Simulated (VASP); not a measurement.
# Pt (R-3m) in VASP: a series of runs

Runs on Pt. Level: PBE. Tasks: single point.

Everything below comes from runs of VASP 6.6.1. Logs are shortened: lines on timing, memory, paths and dates and some standing lists are left out, and cuts for length are marked.

## (1) The cell of the first run

The structure is trigonal, space group R-3m (No. 166). Conventional cell: a = 2.793 Å, b = 2.793 Å, c = 6.326 Å, α = 90.00°, β = 90.00°, γ = 120.00°. Within 3.5 Å of Pt (site symmetry -3m) lie 12 Pt at 2.65 to 2.79 Å.

## (2) Single point, PBE

INCAR

```
PREC = Accurate ; ENCUT = 520
EDIFF = 1E-6 ; ISMEAR = 0
SIGMA = 0.15 ; LREAL = False
LASPH = True ; NELM = 80
ALGO = Fast ; ISIF = 2
LWAVE = False ; LCHARG = False
GGA = PE ; NBANDS = 11
```

KPOINTS

```
Automatic mesh
0
Gamma
  20 20 20
```

POSCAR

```
Pt
1.0
   -0.0992482356      1.8757916524      1.8757916524
    1.8757916524     -0.0992482356      1.8757916524
    1.8757916524      1.8757916524     -0.0992482356
Pt
1
Direct
    0.0000000000      0.0000000000      0.0000000000
```

Potentials or basis: VASP PAW PBE potentials, release 64 (Pt).

On the command line:

```sh
$ cat potpaw_PBE.64/Pt/POTCAR > POTCAR
$ mpirun -np 1 vasp_std > vasp.out
```

OUTCAR:

```text
PREC = Accurate
   ENCUT = 520
   EDIFF = 1E-6
   ISMEAR = 0
   LREAL = False
   LASPH = True
   NELM = 80
   ISIF = 2
   GGA = PE

 ion  position               nearest neighbor table
   1  0.000  0.000  0.000-

  LATTYP: Found a trigonal (rhomboedric) cell.
 ALAT       =     2.6546259357
 COS(alpha) =     0.4464650135

  Lattice vectors:

 A1 = (  -0.0992482356,   1.8757916524,   1.8757916524)
 A2 = (   1.8757916524,  -0.0992482356,   1.8757916524)
 A3 = (   1.8757916524,   1.8757916524,  -0.0992482356)

Analysis of symmetry for initial positions (statically):
=====================================================================
 Subroutine PRICEL returns:
 Original cell was already a primitive cell.

 Routine SETGRP: Setting up the symmetry group for a
 trigonal (rhombohedral) supercell.

 Subroutine GETGRP returns: Found 12 space group operations
 (whereof 12 operations were pure point group operations)
 out of a pool of 12 trial point group operations.

The static configuration has the point symmetry D_3d.

Analysis of symmetry for dynamics (positions and initial velocities):
=====================================================================
 Subroutine PRICEL returns:
 Original cell was already a primitive cell.

 Routine SETGRP: Setting up the symmetry group for a
 trigonal (rhombohedral) supercell.

 Subroutine GETGRP returns: Found 12 space group operations
 (whereof 12 operations were pure point group operations)
 out of a pool of 12 trial point group operations.

The dynamic configuration has the point symmetry D_3d.

 Subroutine INISYM returns: Found 12 space group operations
 (whereof 12 operations are pure point group operations),
 and found     1 'primitive' translations

----------------------------------------------------------------------------------------

                                     Primitive cell

  volume of cell :      14.2470

  direct lattice vectors                    reciprocal lattice vectors
    -0.099248236  1.875791652  1.875791652    -0.246280111  0.260038777  0.260038777
     1.875791652 -0.099248236  1.875791652     0.260038777 -0.246280111  0.260038777
     1.875791652  1.875791652 -0.099248236     0.260038777  0.260038777 -0.246280111

  length of vectors
     2.654625936  2.654625936  2.654625936     0.442599395  0.442599395  0.442599395

  position of ions in fractional coordinates (direct lattice)
     0.000000000  0.000000000  0.000000000

  ion indices of the primitive-cell ions
   primitive index   ion index
[... 80 lines left out ...]
   ISYM   =      2    0-nonsym 1-usesym 2-fastsym
   POTIM  = 0.5000    time-step for ionic-motion
   TEBEG  =    0.0;   TEEND  =   0.0 temperature during run
   PSTRESS=    0.0 pullay stress
   NELECT =      10.0000    total number of electrons
   NUPDOWN=      -1.0000    fix difference up-down
   EMIN   =  10.00;   EMAX   =-10.00  energy-range for DOS
   EFERMI =   0.00;   METHOD = LEGACY
   ISMEAR =     0;   SIGMA  =   0.15  broadening in eV -4-tet -1-fermi 0-gaus
   EFERMI_NEDOS =   21; number of points for ismear=-14 and -15
   IALGO  =     68    algorithm
   IMIX   =      4    mixing-type and parameters
     AMIX     =   0.40;   BMIX     =  1.00
     AMIX_MAG =   1.60;   BMIX_MAG =  1.00
  volume/ion in A,a.u.               =      14.25        96.14
  Fermi-wavevector in a.u.,A,eV,Ry     =   1.454903  2.749368 28.800034  2.116743
  Thomas-Fermi vector in A             =   2.572000
   LORBIT       =      0    0 simple, 1 ext, 2 COOP (PROOUT), +10 PAW based schemes
   GGA     = PE    functional components
   LHFCALC =     F    Hartree Fock is set to
   AEXX    =    0.0000 exact exchange contribution
   IVDW    =     0    specifies the selected vdW correction
   LEPSILON=     F    determine dielectric tensor
   LRPA    =     F    only Hartree local field effects (RPA)
 non-spin polarized calculation
 RMM-DIIS sequential band-by-band and
 Gauss-broadening in eV      SIGMA  =   0.15
  energy-cutoff  :      520.00
  volume of cell :       14.25
 maximum number of plane-waves:       398
   NGX =  9   NGY =  9   NGZ =  9

 number of electron      10.0000002 magnetization

 Free energy of the ion-electron system (eV)
  ---------------------------------------------------
  ext. energy  EPLUGINS =         0.00000000
  ---------------------------------------------------
  free energy    TOTEN  =        -5.95125930 eV

  energy without entropy =       -5.93568359  energy(sigma->0) =       -5.94347145

 E-fermi :  12.3869     XC(G=0): -13.8278

 val. band max:       12.3850907322   @ k =  -0.4000   0.4000   0.1500
 cond. band min:      12.3884071707   @ k =  -0.3000   0.4000   0.2500
 fundamental gap:      0.0033164385
 Fermi energy:        12.3868925739

 k-point     1 :       0.0000    0.0000    0.0000
  band No.  band energies     occupation
      1       1.5226      2.00000
      2       7.7822      2.00000
      3       7.7822      2.00000
      4       8.9698      2.00000
      5      10.7224      2.00000
      6      10.7224      2.00000
      7      26.7875      0.00000
      8      31.3687      0.00000
      9      31.3687      0.00000
     10      34.0099      0.00000
     11      37.7683      0.00000
[... 309 lines left out ...]
 k-point    24 :      -0.3500    0.0500    0.0000
  band No.  band energies     occupation
      1       4.3897      2.00000
      2       7.7296      2.00000
      3       9.0063      2.00000
      4       9.1882      2.00000
      5      11.6054      2.00000
      6      12.0967      1.99378
      7      21.5347      0.00000
      8      27.6068      0.00000
      9      32.2050      0.00000
     10      35.0432      0.00000
     11      38.3934      0.00000

 [... further k-points ...]

------------------------ aborting loop because EDIFF is reached ----------------------------------------

  FORCE on cell =-STRESS in cart. coord.  units (eV):
  Direction    XX          YY          ZZ          XY          YZ          ZX
  --------------------------------------------------------------------------------------
  -------------------------------------------------------------------------------------
  Total        2.7990041      2.7990041      2.7990041      0.5578247      0.5578247      0.5578247
  in kB      314.7688580    314.7688580    314.7688580     62.7315416     62.7315416     62.7315416
  external PRESSURE =     314.7688580 kB  Pullay stress =       0.0000000 kB

 VOLUME and BASIS-vectors are now :
 -----------------------------------------------------------------------------
  energy-cutoff  :      520.00
  volume of cell :       14.25
      direct lattice vectors                 reciprocal lattice vectors
    -0.099248236  1.875791652  1.875791652    -0.246280111  0.260038777  0.260038777
     1.875791652 -0.099248236  1.875791652     0.260038777 -0.246280111  0.260038777
     1.875791652  1.875791652 -0.099248236     0.260038777  0.260038777 -0.246280111

 POSITION                                       TOTAL-FORCE (eV/Angst)
 -----------------------------------------------------------------------------------
      0.00000      0.00000      0.00000         0.000000      0.000000     -0.000000
 -----------------------------------------------------------------------------------
    total drift:                                0.000000      0.000000      0.000000

  FREE ENERGIE OF THE ION-ELECTRON SYSTEM (eV)
  ---------------------------------------------------
  free  energy   TOTEN  =        -5.9512593045 eV

  energy  without entropy=       -5.9356835871  energy(sigma->0) =       -5.94347145
```

stdout:

```text
POSCAR found type information on POSCAR Pt
 POSCAR found :  1 types and       1 ions
 scaLAPACK will be used
 LDA part: xc-table for (Slater+PW92), standard interpolation
 POSCAR, INCAR and KPOINTS ok, starting setup
 FFT: planning ... GRIDC
 FFT: planning ... GRID_SOFT
 FFT: planning ... GRID
 WAVECAR not read
 entering main loop
```

Wall time 98 s (1 thread of Intel Xeon Platinum 8259CL at 2.50GHz (Skylake/Cascade Lake), shared host); peak memory 0.23 GiB.

What came out:

```
Free energy            : -5.9513 eV
Pressure               : 31.5 GPa
Band gap on the k mesh : zero (bands 5 and 6 overlap by 2.94 eV)
```

Stress tensor (GPa, compression positive):
```
31.48  6.27  6.27
 6.27 31.48  6.27
 6.27  6.27 31.48
```

Levels at points of the mesh, in eV from the Fermi level:
```csv
k point,band 2,band 3,band 4,band 5,band 6,band 7,band 8,band 9
"(0.00, 0.00, 0.00)",-4.60,-4.60,-3.42,-1.66,-1.66,14.40,18.98,18.98
"(0.50, 0.00, 0.00)",-4.83,-3.50,-0.92,-0.34,0.23,6.03,14.29,18.95
"(0.50, 0.50, 0.00)",-7.25,-0.11,0.46,0.77,1.72,9.63,10.62,12.65
"(0.50, 0.50, 0.50)",-4.39,-4.39,0.10,0.32,0.32,7.54,13.46,18.27
```

Caveat: the cell stands under pressure; spin-orbit coupling is left out, which moves the levels of the heavy elements.

## (3) Single point, PBE

INCAR

```
SYSTEM = Pt
PREC = Accurate
ENCUT = 520
EDIFF = 1E-7
ISMEAR = 0
SIGMA = 0.15
LREAL = .FALSE.
LASPH = .TRUE.
NELM = 60
ALGO = Normal
ISIF = 2
LWAVE = .FALSE.
LCHARG = .FALSE.
GGA = PE
NBANDS = 11
```

KPOINTS

```
regular mesh
0
G
  20 20 20
  0 0 0
```

POSCAR

```
Pt
1.0
    0.0992482356      1.9750398879      1.9750398879
    1.9750398879      0.0992482356      1.9750398879
    1.9750398879      1.9750398879      0.0992482356
Pt
1
Direct
    0.0000000000      0.0000000000      0.0000000000
```

Potentials or basis: VASP PAW PBE potentials, release 64 (Pt).

On the command line:

```sh
$ cat potpaw_PBE.64/Pt/POTCAR > POTCAR
$ mpirun -np 1 vasp_std > vasp.out
```

It took 98 s on 1 thread of Intel Xeon Platinum 8259CL at 2.50GHz (Skylake/Cascade Lake), shared host; peak memory 0.25 GiB.

It converged, with:

```yaml
Free_energy: -5.9513 eV
Pressure: 31.6 GPa
Band_gap_on_the_k_mesh: zero (bands 5 and 6 overlap by 2.60 eV)
```

Stress tensor (GPa, compression positive):
```
31.58 -6.66 -6.66
-6.66 31.58 -6.66
-6.66 -6.66 31.58
```

Levels at points of the mesh, in eV from the Fermi level:
| k point | band 1 | band 2 | band 3 | band 4 | band 5 | band 6 | band 7 | band 8 | band 9 | band 10 |
| --- | --- | --- | --- | --- | --- | --- | --- | --- | --- | --- |
| (0.00, 0.00, 0.00) | -10.86 | -4.78 | -3.93 | -3.93 | -1.64 | -1.64 | 14.33 | 18.28 | 20.68 | 20.68 |
| (0.50, 0.00, 0.00) | -7.89 | -4.83 | -3.62 | -0.43 | -0.29 | 0.47 | 6.80 | 13.87 | 18.35 | 19.77 |
| (0.50, 0.50, 0.00) | -7.77 | -7.22 | -0.09 | 0.55 | 0.71 | 1.73 | 9.64 | 10.69 | 12.60 | 20.78 |
| (0.50, 0.50, 0.50) | -8.19 | -4.16 | -4.16 | -1.33 | -0.05 | -0.05 | 5.21 | 14.62 | 20.58 | 20.58 |

Caveat: the cell stands under pressure; spin-orbit coupling is left out, which moves the levels of the heavy elements.
